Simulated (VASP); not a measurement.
# Te (P3_221) in VASP: a series of runs, part 2 of 2

VASP 6.6.1.

## Step 3: Single point, PBE+D3(BJ) (biaxial strain in the a-b plane: +1.0 %, then relaxed in part)

File INCAR:

```
SYSTEM = Te
ALGO = Normal ; EDIFF = 1E-7
ENCUT = 520 ; GGA = PE
ISIF = 2 ; ISMEAR = 0
IVDW = 12 ; LASPH = .TRUE.
LCHARG = .FALSE. ; LREAL = .FALSE.
LWAVE = .FALSE. ; NBANDS = 16
NELM = 80 ; PREC = Accurate
SIGMA = 0.1
```

File KPOINTS:

```
k-points
0
G
  12 12 8
  0 0 0
```

File POSCAR:

```
Te
1.0
    4.3612963758      0.0000000000      0.0000000000
   -2.1806481879      3.7769934549      0.0000000000
    0.0000000000      0.0000000000      5.9184981101
Te
3
Direct
    0.2833022363      0.0000000000      0.1666666667
    0.0000000000      0.2833022363      0.8333333333
    0.7166977637      0.7166977637      0.5000000000
```

Potentials or basis: VASP PAW PBE potentials, release 64 (Te).

Run with:

```console
cat potpaw_PBE.64/Te/POTCAR > POTCAR
mpirun -np 1 vasp_std > vasp.out
```

OUTCAR:

```text
SYSTEM = Te
   EDIFF = 1E-7
   ENCUT = 520
   GGA = PE
   ISIF = 2
   ISMEAR = 0
   IVDW = 12
   LASPH = .TRUE.
   LREAL = .FALSE.
   NELM = 80
   PREC = Accurate
 IVDW          = 12

 ion  position               nearest neighbor table
   1  0.283  0.000  0.167-   3 2.91   2 2.91   3 3.37   3 3.37   2 3.37   2 3.37
   2  0.000  0.283  0.833-   3 2.91   1 2.91   3 3.37   3 3.37   1 3.37   1 3.37
   3  0.717  0.717  0.500-   1 2.91   2 2.91   1 3.37   2 3.37   2 3.37   1 3.37

  LATTYP: Found a hexagonal cell.
 ALAT       =     4.3612963758
 C/A-ratio  =     1.3570501980

  Lattice vectors:

 A1 = (   4.3612963758,   0.0000000000,   0.0000000000)
 A2 = (  -2.1806481879,   3.7769934549,   0.0000000000)
 A3 = (   0.0000000000,   0.0000000000,   5.9184981101)

Analysis of symmetry for initial positions (statically):
=====================================================================
 Subroutine PRICEL returns:
 Original cell was already a primitive cell.

 Routine SETGRP: Setting up the symmetry group for a
 hexagonal supercell.

 Subroutine GETGRP returns: Found  6 space group operations
[... 171 lines left out ...]
 val. band max:        6.5524781800   @ k =   0.3333   0.3333   0.5000
 cond. band min:       6.6404557134   @ k =   0.3333   0.3333   0.5000
 fundamental gap:      0.0879775334
 Fermi energy:         6.6156549611

 k-point     1 :       0.0000    0.0000    0.0000
  band No.  band energies     occupation
      1      -7.2933      2.00000
      2      -3.9214      2.00000
      3      -3.9214      2.00000
      4       3.5223      2.00000
      5       3.8911      2.00000
      6       3.8911      2.00000
[... 433 lines left out ...]
      3      -3.3103      2.00000
      4       2.3508      2.00000
      5       3.2424      2.00000
      6       3.4182      2.00000
[... 8 lines left out ...]
     15      12.2811      0.00000
     16      12.6989      0.00000

 [... further k-points ...]

------------------------ aborting loop because EDIFF is reached ----------------------------------------

 Edisp (eV)   -1.35212

 E8    (eV) :    -0.6211

  FORCE on cell =-STRESS in cart. coord.  units (eV):
  Direction    XX          YY          ZZ          XY          YZ          ZX
  --------------------------------------------------------------------------------------
  -------------------------------------------------------------------------------------
  Total      -0.26224    -0.26224     0.01915     0.00000     0.00000     0.00000
  in kB      -4.30960    -4.30960     0.31475     0.00000     0.00000     0.00000
  external pressure =       -2.77 kB  Pullay stress =        0.00 kB

 VOLUME and BASIS-vectors are now :
 -----------------------------------------------------------------------------
  energy-cutoff  :      520.00
  volume of cell :       97.49
      direct lattice vectors                 reciprocal lattice vectors
     4.361296376  0.000000000  0.000000000     0.229289623  0.132380425  0.000000000
    -2.180648188  3.776993455  0.000000000     0.000000000  0.264760851  0.000000000
     0.000000000  0.000000000  5.918498110     0.000000000  0.000000000  0.168961784

 POSITION                                       TOTAL-FORCE (eV/Angst)
 -----------------------------------------------------------------------------------
      1.23557      0.00000      0.98642         0.004858     -0.000000      0.000000
     -0.61778      1.07003      4.93208        -0.002429      0.004207     -0.000000
      1.56287      2.70696      2.95925        -0.002429     -0.004207      0.000000
 -----------------------------------------------------------------------------------
    total drift:                               -0.000000      0.000000      0.000000

  FREE ENERGIE OF THE ION-ELECTRON SYSTEM (eV)
  ---------------------------------------------------
  free  energy   TOTEN  =       -10.7430189307 eV

  energy  without entropy=      -10.7427835395  energy(sigma->0) =      -10.74290124
```

OSZICAR:

```text
N       E                     dE             d eps       ncg     rms          rms(c)
DAV:   1     0.713632106640E+02    0.71363E+02   -0.65584E+03  4192   0.905E+02
DAV:   2    -0.488747879408E+01   -0.76251E+02   -0.72654E+02  5648   0.134E+02
DAV:   3    -0.932088781006E+01   -0.44334E+01   -0.44144E+01  5008   0.365E+01
DAV:   4    -0.939698226140E+01   -0.76094E-01   -0.76086E-01  6432   0.551E+00
DAV:   5    -0.939816944515E+01   -0.11872E-02   -0.11872E-02  5376   0.591E-01    0.129E+01
DAV:   6    -0.939063332978E+01    0.75361E-02   -0.12219E-02  5648   0.672E-01    0.809E+00
DAV:   7    -0.939116336976E+01   -0.53004E-03   -0.25790E-02  5256   0.990E-01    0.242E-01
DAV:   8    -0.939085219078E+01    0.31118E-03   -0.43755E-03  5008   0.363E-01    0.131E-01
DAV:   9    -0.939087524151E+01   -0.23051E-04   -0.12301E-04  6248   0.715E-02    0.967E-02
DAV:  10    -0.939090415329E+01   -0.28912E-04   -0.35991E-05  5288   0.367E-02    0.239E-02
DAV:  11    -0.939090207684E+01    0.20764E-05   -0.78002E-06  5712   0.168E-02    0.840E-03
DAV:  12    -0.939090233690E+01   -0.26006E-06   -0.81341E-07  5608   0.510E-03    0.323E-03
DAV:  13    -0.939090252399E+01   -0.18709E-06   -0.36801E-07  5256   0.348E-03    0.226E-03
DAV:  14    -0.939090256169E+01   -0.37702E-07   -0.33469E-08  4000   0.109E-03
   1 F= -.10743019E+02 E0= -.10742901E+02  d E =-.235391E-03
```

Wall time 4.3 min (1 thread of Oxide Virtual Turin-like, shared host); peak memory 0.28 GiB.

Results:

| Item | Value |
| --- | --- |
| Free energy | -10.7430 eV |
| Pressure | -0.3 GPa |
| Largest force | 0.005 eV/Å |
| Band gap on the k mesh | 0.09 eV, direct |
| Dispersion energy per atom | -0.451 eV |

Forces on the atoms (eV/Å):
```
Te   0.005  0.000  0.000
Te  -0.002  0.004  0.000
Te  -0.002 -0.004  0.000
```

Caveat: the cell differs from its parent crystal (biaxial strain in the a-b plane: +1.0 %, then relaxed in part); spin-orbit coupling is left out, which moves the levels of the heavy elements. A k mesh can miss the band edges.

## Step 4: Single point, PBE+D3(BJ)

This run uses another cell than the first one, of 32.50 Å³/atom, 1.012 times its volume.

File INCAR:

```
  PREC = Accurate
  ENCUT = 520
  EDIFF = 1E-7
  ISMEAR = 0
  SIGMA = 0.1
  LREAL = False
  LASPH = True
  NELM = 80
  ALGO = Normal
  ISIF = 2
  LWAVE = False
  LCHARG = False
  GGA = PE
  IVDW = 12
  NBANDS = 16
```

File KPOINTS:

```
regular mesh
0
Gamma
  12 12 8
```

POSCAR is that of step 3.

Potentials or basis: VASP PAW PBE potentials, release 64 (Te).

Run with:

```console
cat potpaw_PBE.64/Te/POTCAR > POTCAR
mpirun -np 1 vasp_std > vasp.out
```

OUTCAR:

```text
PREC = Accurate
   ENCUT = 520
   EDIFF = 1E-7
   ISMEAR = 0
   LREAL = False
   LASPH = True
   NELM = 80
   ISIF = 2
   GGA = PE
   IVDW = 12
 IVDW          = 12

 ion  position               nearest neighbor table
   1  0.283  0.000  0.167-   3 2.91   2 2.91   3 3.37   3 3.37   2 3.37   2 3.37
   2  0.000  0.283  0.833-   3 2.91   1 2.91   3 3.37   3 3.37   1 3.37   1 3.37
   3  0.717  0.717  0.500-   1 2.91   2 2.91   1 3.37   2 3.37   2 3.37   1 3.37

  LATTYP: Found a hexagonal cell.
 ALAT       =     4.3612963758
 C/A-ratio  =     1.3570501980

  Lattice vectors:

 A1 = (   4.3612963758,   0.0000000000,   0.0000000000)
 A2 = (  -2.1806481879,   3.7769934549,   0.0000000000)
 A3 = (   0.0000000000,   0.0000000000,   5.9184981101)

Analysis of symmetry for initial positions (statically):
=====================================================================
 Subroutine PRICEL returns:
 Original cell was already a primitive cell.

 Routine SETGRP: Setting up the symmetry group for a
 hexagonal supercell.

 Subroutine GETGRP returns: Found  6 space group operations
 (whereof  2 operations were pure point group operations)
 out of a pool of 24 trial point group operations.

The static configuration has the point symmetry C_2 .
 The point group associated with its full space group is D_3 .

Analysis of symmetry for dynamics (positions and initial velocities):
=====================================================================
 Subroutine PRICEL returns:
 Original cell was already a primitive cell.

 Routine SETGRP: Setting up the symmetry group for a
 hexagonal supercell.

 Subroutine GETGRP returns: Found  6 space group operations
 (whereof  2 operations were pure point group operations)
 out of a pool of 24 trial point group operations.

The dynamic configuration has the point symmetry C_2 .
 The point group associated with its full space group is D_3 .

 Subroutine INISYM returns: Found  6 space group operations
 (whereof  2 operations are pure point group operations),
 and found     1 'primitive' translations

----------------------------------------------------------------------------------------

                                     Primitive cell

  volume of cell :      97.4930

  direct lattice vectors                    reciprocal lattice vectors
     4.361296376  0.000000000  0.000000000     0.229289623  0.132380425  0.000000000
    -2.180648188  3.776993455  0.000000000     0.000000000  0.264760851  0.000000000
     0.000000000  0.000000000  5.918498110     0.000000000  0.000000000  0.168961784

  length of vectors
     4.361296376  4.361296376  5.918498110     0.264760851  0.264760851  0.168961784

  position of ions in fractional coordinates (direct lattice)
     0.283302236  0.000000000  0.166666667
     0.000000000  0.283302236  0.833333333
     0.716697764  0.716697764  0.500000000

  ion indices of the primitive-cell ions
   primitive index   ion index
                 1           1
                 2           2
                 3           3

----------------------------------------------------------------------------------------

 KPOINTS: regular mesh

Automatic generation of k-mesh.
 Grid dimensions read from file:
 generate k-points for:   12   12    8

 Generating k-lattice:

  Cartesian coordinates                     Fractional coordinates (reciprocal lattice)
     0.019107469  0.011031702  0.000000000     0.083333333  0.000000000  0.000000000
     0.000000000  0.022063404  0.000000000     0.000000000  0.083333333  0.000000000
     0.000000000  0.000000000  0.021120223     0.000000000  0.000000000  0.125000000

  Length of vectors
     0.022063404  0.022063404  0.021120223

  Shift w.r.t. Gamma in fractional coordinates (k-lattice)
     0.000000000  0.000000000  0.000000000

 Subroutine IBZKPT returns following result:
 ===========================================

 Found    131 irreducible k-points:

 Following reciprocal coordinates:
            Coordinates               Weight
  0.000000  0.000000  0.000000      1.000000
  0.083333  0.000000  0.000000      6.000000
  0.166667  0.000000  0.000000      6.000000
  0.250000  0.000000  0.000000      6.000000
  0.333333  0.000000  0.000000      6.000000
  0.416667  0.000000  0.000000      6.000000
[... 16 lines left out ...]
  0.166667  0.000000  0.125000      6.000000
  0.000000  0.166667  0.125000      6.000000
 [... further k-points ...]
   k-points           NKPTS =    131   k-points in BZ     NKDIM =    131   number of bands    NBANDS=     16
   number of dos      NEDOS =    301   number of ions     NIONS =      3
   total plane-waves  NPLWV =  49152
   dimension x,y,z NGX =    32 NGY =   32 NGZ =   48
   dimension x,y,z NGXF=    64 NGYF=   64 NGZF=   96
   ions per type =               3
   NGX,Y,Z   is equivalent  to a cutoff of  12.20, 12.20, 13.48 a.u.
   NGXF,Y,Z  is equivalent  to a cutoff of  24.40, 24.40, 26.97 a.u.
 SYSTEM =  unknown system
   PREC   = accura    normal or accurate (medium, high low for compatibility)
   ISTART =      0    job   : 0-new  1-cont  2-samecut
   ICHARG =      2    charge: 1-file 2-atom 10-const
   ISPIN  =      1    spin polarized calculation?
   LNONCOLLINEAR =      F non collinear calculations
   LSORBIT =      F    spin-orbit coupling
   LASPH  =      T    aspherical Exc in radial PAW
   ENCUT  =  520.0 eV  38.22 Ry    6.18 a.u.   8.11  8.11 11.00*2*pi/ulx,y,z
   NELM   =     80;   NELMIN=  2; NELMDL= -5     # of ELM steps
   EDIFF  = 0.1E-06   stopping-criterion for ELM
   LREAL  =      F    real-space projection
   EDIFFG = 0.1E-05   stopping-criterion for IOM
   NSW    =      0    number of steps for IOM
   IBRION =     -1    ionic relax: 0-MD 1-quasi-New 2-CG
   NFREE  =      0    steps in history (QN), initial steepest desc. (CG)
   ISIF   =      2    stress and relaxation
   ISYM   =      2    0-nonsym 1-usesym 2-fastsym
   POTIM  = 0.5000    time-step for ionic-motion
   TEBEG  =    0.0;   TEEND  =   0.0 temperature during run
   PSTRESS=    0.0 pullay stress
   NELECT =      18.0000    total number of electrons
   NUPDOWN=      -1.0000    fix difference up-down
   EMIN   =  10.00;   EMAX   =-10.00  energy-range for DOS
   EFERMI =   0.00;   METHOD = LEGACY
   ISMEAR =     0;   SIGMA  =   0.10  broadening in eV -4-tet -1-fermi 0-gaus
   EFERMI_NEDOS =   21; number of points for ismear=-14 and -15
   IALGO  =     38    algorithm
   IMIX   =      4    mixing-type and parameters
     AMIX     =   0.40;   BMIX     =  1.00
     AMIX_MAG =   1.60;   BMIX_MAG =  1.00
  volume/ion in A,a.u.               =      32.50       219.31
  Fermi-wavevector in a.u.,A,eV,Ry     =   0.932197  1.761598 11.823354  0.868992
  Thomas-Fermi vector in A             =   2.058770
   LORBIT       =      0    0 simple, 1 ext, 2 COOP (PROOUT), +10 PAW based schemes
   GGA     = PE    functional components
   LHFCALC =     F    Hartree Fock is set to
   AEXX    =    0.0000 exact exchange contribution
   IVDW    =    12    specifies the selected vdW correction
   LEPSILON=     F    determine dielectric tensor
   LRPA    =     F    only Hartree local field effects (RPA)
 non-spin polarized calculation
 Gauss-broadening in eV      SIGMA  =   0.10
  energy-cutoff  :      520.00
  volume of cell :       97.49
 maximum number of plane-waves:      2640
   NGX = 17   NGY = 17   NGZ = 23

 number of electron      17.9999998 magnetization

 Free energy of the ion-electron system (eV)
  ---------------------------------------------------
  ext. energy  EPLUGINS =         0.00000000
  ---------------------------------------------------
  free energy    TOTEN  =        -9.39090256 eV

  energy without entropy =       -9.39066717  energy(sigma->0) =       -9.39078487

 E-fermi :   6.6157     XC(G=0):  -9.2853

 val. band max:        6.5524781800   @ k =   0.3333   0.3333   0.5000
 cond. band min:       6.6404557134   @ k =   0.3333   0.3333   0.5000
 fundamental gap:      0.0879775334
 Fermi energy:         6.6156549611

 k-point     1 :       0.0000    0.0000    0.0000
  band No.  band energies     occupation
      1      -7.2933      2.00000
      2      -3.9214      2.00000
      3      -3.9214      2.00000
      4       3.5223      2.00000
      5       3.8911      2.00000
      6       3.8911      2.00000
[... 433 lines left out ...]
      3      -3.3103      2.00000
      4       2.3508      2.00000
      5       3.2424      2.00000
      6       3.4182      2.00000
[... 8 lines left out ...]
     15      12.2811      0.00000
     16      12.6989      0.00000

 [... further k-points ...]

------------------------ aborting loop because EDIFF is reached ----------------------------------------

 Edisp (eV)   -1.35212

 E8    (eV) :    -0.6211

  FORCE on cell =-STRESS in cart. coord.  units (eV):
  Direction    XX          YY          ZZ          XY          YZ          ZX
  --------------------------------------------------------------------------------------
  -------------------------------------------------------------------------------------
  Total      -0.26224    -0.26224     0.01915     0.00000     0.00000     0.00000
  in kB      -4.30960    -4.30960     0.31475     0.00000     0.00000     0.00000
  external pressure =       -2.77 kB  Pullay stress =        0.00 kB

 VOLUME and BASIS-vectors are now :
 -----------------------------------------------------------------------------
  energy-cutoff  :      520.00
  volume of cell :       97.49
      direct lattice vectors                 reciprocal lattice vectors
     4.361296376  0.000000000  0.000000000     0.229289623  0.132380425  0.000000000
    -2.180648188  3.776993455  0.000000000     0.000000000  0.264760851  0.000000000
     0.000000000  0.000000000  5.918498110     0.000000000  0.000000000  0.168961784

 POSITION                                       TOTAL-FORCE (eV/Angst)
 -----------------------------------------------------------------------------------
      1.23557      0.00000      0.98642         0.004858     -0.000000      0.000000
     -0.61778      1.07003      4.93208        -0.002429      0.004207     -0.000000
      1.56287      2.70696      2.95925        -0.002429     -0.004207      0.000000
 -----------------------------------------------------------------------------------
    total drift:                               -0.000000      0.000000      0.000000

  FREE ENERGIE OF THE ION-ELECTRON SYSTEM (eV)
  ---------------------------------------------------
  free  energy   TOTEN  =       -10.7430189307 eV

  energy  without entropy=      -10.7427835395  energy(sigma->0) =      -10.74290124
```

stdout:

```text
POSCAR found type information on POSCAR Te
 POSCAR found :  1 types and       3 ions
 scaLAPACK will be used
 LDA part: xc-table for (Slater+PW92), standard interpolation
 POSCAR, INCAR and KPOINTS ok, starting setup
 FFT: planning ... GRIDC
 FFT: planning ... GRID_SOFT
 FFT: planning ... GRID
 WAVECAR not read
 entering main loop
```

Wall time 3.4 min (1 thread of Oxide Virtual Turin-like, shared host); peak memory 0.28 GiB.

Results:

```
Free energy                : -10.7430 eV
Pressure                   : -0.3 GPa
Largest force              : 0.005 eV/Å
Band gap on the k mesh     : 0.09 eV, direct
Dispersion energy per atom : -0.451 eV
```

Forces in eV/Å, atoms in the order of the input:
```
Te   0.005  0.000  0.000
Te  -0.002  0.004  0.000
Te  -0.002 -0.004  0.000
```

Caveat: spin-orbit coupling is left out, which moves the levels of the heavy elements. A k mesh can miss the band edges.
